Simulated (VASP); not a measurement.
Set up this calculation in VASP 6.6.1, as the native input.

- Task: single point
- Functional: r2SCAN
- Potentials or basis: VASP PAW PBE potentials, release 64 (Cr_pv)
- Cutoff: 550 eV
- k mesh: 7 × 7 × 7
- Occupations: fermi-dirac, width 0.1 eV
- Spin: no spin polarisation
- Dipole correction: no
- Further INCAR settings: ALGO = Normal; EDIFF = 1e-06; NBANDS = 12

Crystal: Cr.

```xyz
1
Lattice="-1.4150 1.4150 1.4150 1.4150 -1.4150 1.4150 1.4150 1.4150 -1.4150" Properties=species:S:1:pos:R:3 pbc="T T T"
Cr    0.0000    0.0000    0.0000
```

These files were run (other wordings do the same):

POSCAR

```
Cr
1.0
   -1.4149597590      1.4149597590      1.4149597590
    1.4149597590     -1.4149597590      1.4149597590
    1.4149597590      1.4149597590     -1.4149597590
Cr
1
Direct
    0.0000000000      0.0000000000      0.0000000000
```

INCAR.step1

```
SYSTEM = Cr
PREC     = Accurate       ! precision mode
ENCUT    = 550            ! plane-wave cutoff, eV
ISMEAR   = -1             ! smearing method
SIGMA    = 0.1            ! smearing width, eV
LREAL    = .False.        ! projectors in reciprocal space
LASPH    = .True.         ! aspherical terms in the spheres
NELM     = 120            ! most SCF steps
NBANDS   = 12             ! bands
GGA      = PE             ! functional
ALGO     = Normal         ! electronic algorithm
EDIFF    = 1E-5           ! SCF threshold, eV
LWAVE    = .True.         ! write WAVECAR
LCHARG   = .False.        ! write CHGCAR
GGA_COMPAT= .False.
```

INCAR.step2

```
SYSTEM = Cr
PREC     = Accurate       ! precision mode
ENCUT    = 550            ! plane-wave cutoff, eV
EDIFF    = 1E-6           ! SCF threshold, eV
ISMEAR   = -1             ! smearing method
SIGMA    = 0.1            ! smearing width, eV
LREAL    = .False.        ! projectors in reciprocal space
LASPH    = .True.         ! aspherical terms in the spheres
NELM     = 120            ! most SCF steps
ALGO     = Normal         ! electronic algorithm
ISIF     = 2              ! what is computed and relaxed
LWAVE    = .False.        ! write WAVECAR
LCHARG   = .False.        ! write CHGCAR
METAGGA  = R2SCAN         ! meta-GGA
LMIXTAU  = .True.       
NBANDS   = 12             ! bands
ISTART   = 1            
GGA_COMPAT= .False.
```

KPOINTS

```
regular mesh
0
Gamma
  7 7 7
  0 0 0
```

Potentials or basis: VASP PAW PBE potentials, release 64 (Cr_pv).

Run with:

```bash
$ cat potpaw_PBE.64/Cr_pv/POTCAR > POTCAR
$ cp INCAR.step1 INCAR
$ mpirun -np 1 vasp_std > vasp.out
$ cp INCAR.step2 INCAR
$ mpirun -np 1 vasp_std > vasp.out
```

Results of the run:

- Pressure: 0.5 GPa
- Band gap on the k mesh: zero (bands 6 and 7 overlap by 2.99 eV)

Caveat: the k points lie up to 0.45 Å⁻¹ apart, too coarse for converged energies and pressures of a metal; the PAW data sets were made with another functional, which shifts forces and pressure a little; the run has no spin polarisation.

Run time: 39 s on 1 thread of Intel Xeon 8259CL, with other jobs on the host, peak memory 0.1 GiB.
